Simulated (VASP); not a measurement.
# Sb3Pb (P6_3/mmc) in VASP: single point with LDA

Aim: the single point of Sb3Pb with LDA.

Everything below comes from runs of VASP 6.6.1. Logs are shortened: lines on timing, memory, paths and dates and some standing lists are left out, and cuts for length are marked.

## Step 1: The cell of the first run

Symmetry: P6_3/mmc, No. 194, hexagonal system. The conventional cell has a = 6.771 Å, b = 6.771 Å, c = 5.842 Å, α = 90.00°, β = 90.00°, γ = 120.00°. Sb (site symmetry mm2) has 8 Sb at 3.28 to 3.49 Å and 4 Pb at 3.39 to 3.55 Å within 4.3 Å. Pb (site symmetry -6m2) has 12 Sb at 3.39 to 3.55 Å within 4.5 Å.

## Step 2: Single point, LDA

File INCAR:

```
PREC = Accurate
ENCUT = 500
EDIFF = 1E-6
ISMEAR = 0
SIGMA = 0.01
LREAL = F
LASPH = T
NELM = 120
ALGO = Normal
ISIF = 2
LWAVE = F
LCHARG = F
GGA = CA
NBANDS = 39
GGA_COMPAT = F
```

File KPOINTS:

```
regular mesh
0
Gamma
  3 3 3
```

File POSCAR:

```
Sb3Pb
1.0
    6.7711300000      0.0000000000      0.0000000000
   -3.3855700000      5.8639700000      0.0000000000
    0.0000000000      0.0000000000      5.8422900000
Sb Pb
6 2
Direct
    0.3227000000      0.1613500000      0.7500000000
    0.8386500000      0.1613500000      0.7500000000
    0.8386500000      0.6773000000      0.7500000000
    0.6773000000      0.8386500000      0.2500000000
    0.1613500000      0.8386500000      0.2500000000
    0.1613500000      0.3227000000      0.2500000000
    0.6666666667      0.3333333333      0.2500000000
    0.3333333333      0.6666666667      0.7500000000
```

Potentials or basis: VASP PAW LDA potentials, release 64 (Sb, Pb_d).

The run is started by

```bash
$ cat potpaw_LDA.64/Sb/POTCAR potpaw_LDA.64/Pb_d/POTCAR > POTCAR
$ mpirun -np 1 vasp_std > vasp.out
```

OUTCAR:

```text
PREC = Accurate
   ENCUT = 500
   EDIFF = 1E-6
   ISMEAR = 0
   LREAL = F
   LASPH = T
   NELM = 120
   ISIF = 2
   GGA = CA

 ion  position               nearest neighbor table
   1  0.323  0.161  0.750-   3 3.28   2 3.28   8 3.39   8 3.39   5 3.48   5 3.48   6 3.48   6 3.48
                             3 3.49   2 3.49   7 3.55   7 3.55
   2  0.839  0.161  0.750-   1 3.28   3 3.28   8 3.39   8 3.39   6 3.48   6 3.48   4 3.48   4 3.48
                             1 3.49   3 3.49   7 3.55   7 3.55
   3  0.839  0.677  0.750-   1 3.28   2 3.28   8 3.39   8 3.39   5 3.48   5 3.48   4 3.48   4 3.48
                             1 3.49   2 3.49   7 3.55   7 3.55
   4  0.677  0.839  0.250-   6 3.28   5 3.28   7 3.39   7 3.39   2 3.48   2 3.48   3 3.48   3 3.48
                             6 3.49   5 3.49   8 3.55   8 3.55
   5  0.161  0.839  0.250-   4 3.28   6 3.28   7 3.39   7 3.39   3 3.48   3 3.48   1 3.48   1 3.48
                             4 3.49   6 3.49   8 3.55   8 3.55
   6  0.161  0.323  0.250-   4 3.28   5 3.28   7 3.39   7 3.39   2 3.48   2 3.48   1 3.48   1 3.48
                             4 3.49   5 3.49   8 3.55   8 3.55
   7  0.667  0.333  0.250-   5 3.39   5 3.39   6 3.39   6 3.39   4 3.39   4 3.39   1 3.55   1 3.55
                             3 3.55   3 3.55   2 3.55   2 3.55
   8  0.333  0.667  0.750-   2 3.39   2 3.39   3 3.39   3 3.39   1 3.39   1 3.39   4 3.55   4 3.55
                             6 3.55   6 3.55   5 3.55   5 3.55

  LATTYP: Found a hexagonal cell.
 ALAT       =     6.7711300000
 C/A-ratio  =     0.8628234874

  Lattice vectors:

 A1 = (   6.7711300000,   0.0000000000,   0.0000000000)
 A2 = (  -3.3855700000,   5.8639700000,   0.0000000000)
 A3 = (   0.0000000000,   0.0000000000,   5.8422900000)

Analysis of symmetry for initial positions (statically):
=====================================================================
 Subroutine PRICEL returns:
 Original cell was already a primitive cell.

 Routine SETGRP: Setting up the symmetry group for a
 hexagonal supercell.

 Subroutine GETGRP returns: Found 24 space group operations
 (whereof 12 operations were pure point group operations)
 out of a pool of 24 trial point group operations.

The static configuration has the point symmetry D_3d.
 The point group associated with its full space group is D_6h.

Analysis of symmetry for dynamics (positions and initial velocities):
=====================================================================
 Subroutine PRICEL returns:
 Original cell was already a primitive cell.

 Routine SETGRP: Setting up the symmetry group for a
 hexagonal supercell.

 Subroutine GETGRP returns: Found 24 space group operations
 (whereof 12 operations were pure point group operations)
 out of a pool of 24 trial point group operations.

The dynamic configuration has the point symmetry D_3d.
 The point group associated with its full space group is D_6h.

 Subroutine INISYM returns: Found 24 space group operations
 (whereof 12 operations are pure point group operations),
 and found     1 'primitive' translations

----------------------------------------------------------------------------------------

                                     Primitive cell

  volume of cell :     231.9722

  direct lattice vectors                    reciprocal lattice vectors
     6.771130000  0.000000000  0.000000000     0.147685837  0.085266592  0.000000000
    -3.385570000  5.863970000  0.000000000     0.000000000  0.170532932  0.000000000
     0.000000000  0.000000000  5.842290000     0.000000000  0.000000000  0.171165759

  length of vectors
     6.771130000  6.771131987  5.842290000     0.170532983  0.170532932  0.171165759

  position of ions in fractional coordinates (direct lattice)
     0.322700000  0.161350000  0.750000000
     0.838650000  0.161350000  0.750000000
     0.838650000  0.677300000  0.750000000
     0.677300000  0.838650000  0.250000000
     0.161350000  0.838650000  0.250000000
     0.161350000  0.322700000  0.250000000
     0.666666667  0.333333333  0.250000000
     0.333333333  0.666666667  0.750000000

  ion indices of the primitive-cell ions
   primitive index   ion index
                 1           1
                 2           2
                 3           3
                 4           4
                 5           5
                 6           6
                 7           7
                 8           8

----------------------------------------------------------------------------------------

 KPOINTS: regular mesh

Automatic generation of k-mesh.
 Grid dimensions read from file:
 generate k-points for:    3    3    3

 Generating k-lattice:

  Cartesian coordinates                     Fractional coordinates (reciprocal lattice)
     0.049228612  0.028422197  0.000000000     0.333333333  0.000000000  0.000000000
     0.000000000  0.056844311  0.000000000     0.000000000  0.333333333  0.000000000
     0.000000000  0.000000000  0.057055253     0.000000000  0.000000000  0.333333333

  Length of vectors
     0.056844328  0.056844311  0.057055253

  Shift w.r.t. Gamma in fractional coordinates (k-lattice)
     0.000000000  0.000000000  0.000000000

 Subroutine IBZKPT returns following result:
 ===========================================

 Found      6 irreducible k-points:

 Following reciprocal coordinates:
            Coordinates               Weight
  0.000000  0.000000  0.000000      1.000000
  0.333333 -0.000000  0.000000      6.000000
  0.333333  0.333333  0.000000      2.000000
  0.000000  0.000000  0.333333      2.000000
  0.333333 -0.000000  0.333333     12.000000
  0.333333  0.333333  0.333333      4.000000
   k-points           NKPTS =      6   k-points in BZ     NKDIM =      6   number of bands    NBANDS=     39
   number of dos      NEDOS =    301   number of ions     NIONS =      8
   total plane-waves  NPLWV = 120000
   dimension x,y,z NGX =    50 NGY =   50 NGZ =   48
   dimension x,y,z NGXF=   100 NGYF=  100 NGZF=   96
   ions per type =               6   2
   NGX,Y,Z   is equivalent  to a cutoff of  12.28, 12.28, 13.66 a.u.
   NGXF,Y,Z  is equivalent  to a cutoff of  24.55, 24.55, 27.32 a.u.
 SYSTEM =  unknown system
   PREC   = accura    normal or accurate (medium, high low for compatibility)
   ISTART =      0    job   : 0-new  1-cont  2-samecut
   ICHARG =      2    charge: 1-file 2-atom 10-const
   ISPIN  =      1    spin polarized calculation?
   LNONCOLLINEAR =      F non collinear calculations
   LSORBIT =      F    spin-orbit coupling
   LASPH  =      T    aspherical Exc in radial PAW
   ENCUT  =  500.0 eV  36.75 Ry    6.06 a.u.  12.35 12.35 10.65*2*pi/ulx,y,z
   NELM   =    120;   NELMIN=  2; NELMDL= -5     # of ELM steps
   EDIFF  = 0.1E-05   stopping-criterion for ELM
   LREAL  =      F    real-space projection
   EDIFFG = 0.1E-04   stopping-criterion for IOM
   NSW    =      0    number of steps for IOM
   IBRION =     -1    ionic relax: 0-MD 1-quasi-New 2-CG
   NFREE  =      0    steps in history (QN), initial steepest desc. (CG)
   ISIF   =      2    stress and relaxation
   ISYM   =      2    0-nonsym 1-usesym 2-fastsym
   POTIM  = 0.5000    time-step for ionic-motion
   TEBEG  =    0.0;   TEEND  =   0.0 temperature during run
   PSTRESS=    0.0 pullay stress
   NELECT =      58.0000    total number of electrons
   NUPDOWN=      -1.0000    fix difference up-down
   EMIN   =  10.00;   EMAX   =-10.00  energy-range for DOS
   EFERMI =   0.00;   METHOD = LEGACY
   ISMEAR =     0;   SIGMA  =   0.01  broadening in eV -4-tet -1-fermi 0-gaus
   EFERMI_NEDOS =   21; number of points for ismear=-14 and -15
   IALGO  =     38    algorithm
   IMIX   =      4    mixing-type and parameters
     AMIX     =   0.40;   BMIX     =  1.00
     AMIX_MAG =   1.60;   BMIX_MAG =  1.00
  volume/ion in A,a.u.               =      29.00       195.68
  Fermi-wavevector in a.u.,A,eV,Ry     =   1.031349  1.948966 14.472245  1.063680
  Thomas-Fermi vector in A             =   2.165492
   LORBIT       =      0    0 simple, 1 ext, 2 COOP (PROOUT), +10 PAW based schemes
   GGA     = CA    functional components
   LHFCALC =     F    Hartree Fock is set to
   AEXX    =    0.0000 exact exchange contribution
   IVDW    =     0    specifies the selected vdW correction
   LEPSILON=     F    determine dielectric tensor
   LRPA    =     F    only Hartree local field effects (RPA)
 non-spin polarized calculation
 Gauss-broadening in eV      SIGMA  =   0.01
  energy-cutoff  :      500.00
  volume of cell :      231.97
 maximum number of plane-waves:      5937
 NGX is ok and might be reduce to    50

 number of electron      58.0000001 magnetization

 Free energy of the ion-electron system (eV)
  ---------------------------------------------------
  ext. energy  EPLUGINS =         0.00000000
  ---------------------------------------------------
  free energy    TOTEN  =       -35.67703290 eV

  energy without entropy =      -35.67494331  energy(sigma->0) =      -35.67598811

 E-fermi :   7.4707     XC(G=0): -10.2013

 val. band max:        7.4707259902   @ k =   0.3333  -0.0000   0.0000
 cond. band min:       7.4707337128   @ k =   0.0000   0.0000   0.3333
 fundamental gap:      0.0000077226
 Fermi energy:         7.4707297030

 k-point     1 :       0.0000    0.0000    0.0000
  band No.  band energies     occupation
      1      -9.4180      2.00000
      2      -9.4039      2.00000
      3      -9.4039      2.00000
      4      -9.3995      2.00000
      5      -9.3991      2.00000
      6      -9.3991      2.00000
[... 31 lines left out ...]
     38      12.1478      0.00000
     39      12.3569      0.00000

 k-point     2 :       0.3333   -0.0000    0.0000
  band No.  band energies     occupation
      1      -9.4147      2.00000
      2      -9.4066      2.00000
      3      -9.4031      2.00000
      4      -9.4015      2.00000
      5      -9.3971      2.00000
      6      -9.3968      2.00000
[... 31 lines left out ...]
     38      10.5395      0.00000
     39      10.9675      0.00000

 k-point     3 :       0.3333    0.3333    0.0000
  band No.  band energies     occupation
      1      -9.4094      2.00000
      2      -9.4093      2.00000
      3      -9.4070      2.00000
      4      -9.3985      2.00000
      5      -9.3984      2.00000
      6      -9.3984      2.00000
[... 31 lines left out ...]
     38      10.5728      0.00000
     39      10.7549      0.00000

 k-point     4 :       0.0000    0.0000    0.3333
  band No.  band energies     occupation
      1      -9.4105      2.00000
      2      -9.4077      2.00000
      3      -9.4077      2.00000
      4      -9.4044      2.00000
      5      -9.4044      2.00000
      6      -9.4011      2.00000
[... 31 lines left out ...]
     38      10.4046      0.00000
     39      12.4521      0.00000

 k-point     5 :       0.3333   -0.0000    0.3333
  band No.  band energies     occupation
      1      -9.4089      2.00000
      2      -9.4055      2.00000
      3      -9.4041      2.00000
      4      -9.4017      2.00000
      5      -9.4011      2.00000
      6      -9.4006      2.00000
[... 31 lines left out ...]
     38      10.4066      0.00000
     39      10.4928      0.00000

 k-point     6 :       0.3333    0.3333    0.3333
  band No.  band energies     occupation
      1      -9.4055      2.00000
      2      -9.4055      2.00000
      3      -9.4037      2.00000
      4      -9.3994      2.00000
      5      -9.3994      2.00000
      6      -9.3981      2.00000
[... 31 lines left out ...]
     38       9.8333      0.00000
     39       9.8333      0.00000

------------------------ aborting loop because EDIFF is reached ----------------------------------------

  FORCE on cell =-STRESS in cart. coord.  units (eV):
  Direction    XX          YY          ZZ          XY          YZ          ZX
  --------------------------------------------------------------------------------------
  -------------------------------------------------------------------------------------
  Total       -3.2507198     -3.2507191    -10.6110985      0.0000028      0.0000000      0.0000000
  in kB      -22.4519524    -22.4519478    -73.2883468      0.0000191      0.0000000      0.0000000
  external PRESSURE =     -39.3974157 kB  Pullay stress =       0.0000000 kB

 VOLUME and BASIS-vectors are now :
 -----------------------------------------------------------------------------
  energy-cutoff  :      500.00
  volume of cell :      231.97
      direct lattice vectors                 reciprocal lattice vectors
     6.771130000  0.000000000  0.000000000     0.147685837  0.085266592  0.000000000
    -3.385570000  5.863970000  0.000000000     0.000000000  0.170532932  0.000000000
     0.000000000  0.000000000  5.842290000     0.000000000  0.000000000  0.171165759

 POSITION                                       TOTAL-FORCE (eV/Angst)
 -----------------------------------------------------------------------------------
      1.63878      0.94615      4.38172        -0.031167     -0.017995     -0.000000
      5.13235      0.94615      4.38172         0.031167     -0.017995      0.000000
      3.38556      3.97167      4.38172        -0.000000      0.035989      0.000000
      1.74678      4.91782      1.46057         0.031167      0.017995      0.000000
     -1.74679      4.91782      1.46057        -0.031167      0.017995      0.000000
     -0.00000      1.89230      1.46057         0.000000     -0.035989     -0.000000
      3.38556      1.95466      1.46057         0.000000      0.000000      0.000000
     -0.00000      3.90931      4.38172        -0.000000     -0.000000      0.000000
 -----------------------------------------------------------------------------------
    total drift:                                0.000000     -0.000000      0.000000

  FREE ENERGIE OF THE ION-ELECTRON SYSTEM (eV)
  ---------------------------------------------------
  free  energy   TOTEN  =       -35.6770329042 eV

  energy  without entropy=      -35.6749433136  energy(sigma->0) =      -35.67598811
```

It used 43 s of CPU time on 1 thread of Intel Xeon 8259CL (shared host).

What came out:

```yaml
Free_energy: -35.6770 eV
Pressure: -3.9 GPa
Largest_force: 0.036 eV/Å
Band_gap_on_the_k_mesh: zero (bands 29 and 30 overlap by 1.52 eV)
```

Forces on the atoms (eV/Å):
```
Sb  -0.031 -0.018  0.000
Sb   0.031 -0.018  0.000
Sb   0.000  0.036  0.000
Sb   0.031  0.018  0.000
Sb  -0.031  0.018  0.000
Sb   0.000 -0.036  0.000
Pb   0.000  0.000  0.000
Pb   0.000  0.000  0.000
```

Levels at points of the mesh, in eV from the Fermi level:
| k point | band 25 | band 26 | band 27 | band 28 | band 29 | band 30 | band 31 | band 32 | band 33 | band 34 |
| --- | --- | --- | --- | --- | --- | --- | --- | --- | --- | --- |
| (0.00, 0.00, 0.00) | -2.82 | -2.04 | -2.04 | -0.81 | 0.32 | 0.32 | 0.63 | 0.70 | 1.38 | 1.38 |

Caveat: the stress differs along the axes, from -7 to -2 GPa; spin-orbit coupling is left out, which moves the levels of the heavy elements.
